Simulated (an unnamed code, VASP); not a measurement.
**B2AsH2: VASP beside the unnamed code**

```
B H As
1.0
     2.64718    0.00000    0.00000
    -1.32359    2.29253    0.00000
     0.00000    0.00000   10.49416
B H As
2 2 1
Direct
  0.66667 0.33333 0.45138
  0.33333 0.66667 0.54862
  0.66667 0.33333 0.33818
  0.33333 0.66667 0.66182
  0.00000 0.00000 0.00000
```

Change from the starting cell: species swapped into the CdCu2Se2 type (P-3m1, No. 164).

Alike in both runs: functional PBE; k mesh 18 × 18 × 4; occupations gaussian, width 0.1 eV; no spin polarisation.

The unnamed code relaxed the structure, and its values are those at the end. VASP's run is a single point on that final structure, the one shown.

|  | VASP | unnamed code |
| --- | --- | --- |
| version | VASP 6.6.1 | unnamed code |
| potentials or method | VASP PAW PBE potentials, release 64 (B, H, As) | scalar-relativistic, plane waves, PAW |
| plane-wave cutoff (eV) | 520 | 420 |
| valence electrons in the cell | 13 | 23 |

```tsv
	VASP	unnamed code	unnamed code less VASP
gap on the k mesh at the Fermi level (eV)	none	none	-
pressure (GPa)	0.0	0.0	-0.01
```

A gap of «none» marks a metal or a gap that the smearing closes. VASP's potentials hold 13 valence electrons a cell and the unnamed code's 23, so a difference there can come from the potentials and not from the codes.

Cost of the runs:

- unnamed code: 36 s of wall time on 1 thread of an Intel Xeon at 2.5 GHz (Skylake/Cascade Lake), started by `dft run input.yaml --threads 1 --pin off --max-ram 2560MiB --backend cpu --events-out ev --progress --plain --runs-dir out`.

Each run was timed once on a host shared with other jobs, which can slow it. The unnamed code's time covers its whole relaxation, of 2 steps. The unnamed code was a development build.
